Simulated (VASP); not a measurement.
A run of VASP 6.6.1 is set up as follows.

File INCAR:

```
SYSTEM = PbSe
PREC     = Accurate       ! precision mode
ENCUT    = 600            ! plane-wave cutoff, eV
EDIFF    = 1E-8           ! SCF threshold, eV
ISMEAR   = -1             ! smearing method
SIGMA    = 0.05           ! smearing width, eV
LREAL    = .FALSE.        ! projectors in reciprocal space
LASPH    = .TRUE.         ! aspherical terms in the spheres
NELM     = 60             ! most SCF steps
ALGO     = Normal         ! electronic algorithm
ISIF     = 3              ! what is computed and relaxed
LWAVE    = .FALSE.        ! write WAVECAR
LCHARG   = .FALSE.        ! write CHGCAR
GGA      = CA             ! functional
IBRION   = 6              ! ionic algorithm
NFREE    = 2            
POTIM    = 0.015          ! step
NSW      = 1              ! ionic steps
```

KPOINTS

```
regular mesh
0
G
  14 14 14
  0 0 0
```

POSCAR

```
PbSe
1.0
    0.0000000000      2.9247387302      2.9247387302
    2.9247387302      0.0000000000      2.9247387302
    2.9247387302      2.9247387302      0.0000000000
Pb Se
1 1
Direct
    0.0000000000      0.0000000000      0.0000000000
    0.5000000000      0.5000000000      0.5000000000
```

Potentials or basis: VASP PAW LDA potentials, release 64 (Pb_d, Se).

Launch:

```console
$ cat potpaw_LDA.64/Pb_d/POTCAR potpaw_LDA.64/Se/POTCAR > POTCAR
$ mpirun -np 1 vasp_std > vasp.out
```

Question: Predict the elastic constants C11, C12, C44.

Answer: 231, 18, 16 GPa.

Question: Predict the Voigt bulk modulus.

Answer: 89 GPa.

Question: Estimate the highest phonon frequency at Γ, LO-TO splitting left out.

Answer: 96 cm⁻¹.

Clamped-ion elastic tensor (GPa):
```
231  18  18   0   0   0
 18 231  18   0   0   0
 18  18 231   0   0   0
  0   0   0  16   0   0
  0   0   0   0  16   0
  0   0   0   0   0  16
```

Pressure term: the cell is under a pressure of 7.2 GPa, the mean of the first three numbers on the first "in kB" line of OUTCAR. By convention, VASP's IBRION = 6 tables give the curvature of the energy in logarithmic strain, while the moduli and stability follow from the slopes of stress against strain. In a stressed cell the two differ by the pressure in the nine constants of the upper-left block (C11, C12, …, C33). So 7.2 GPa was added to those nine, and the others, such as C44, are unchanged. That makes C11 231 GPa in place of 224, and the Voigt bulk modulus 89 GPa in place of 82.

Caveat: the cell is under stress, which shifts elastic constants.

Run time: the LDA elastic-constant run behind this (2 atoms in its input) took 2.1 h on one MPI rank of virtual AMD Turin. The host was shared, so the time is rough.
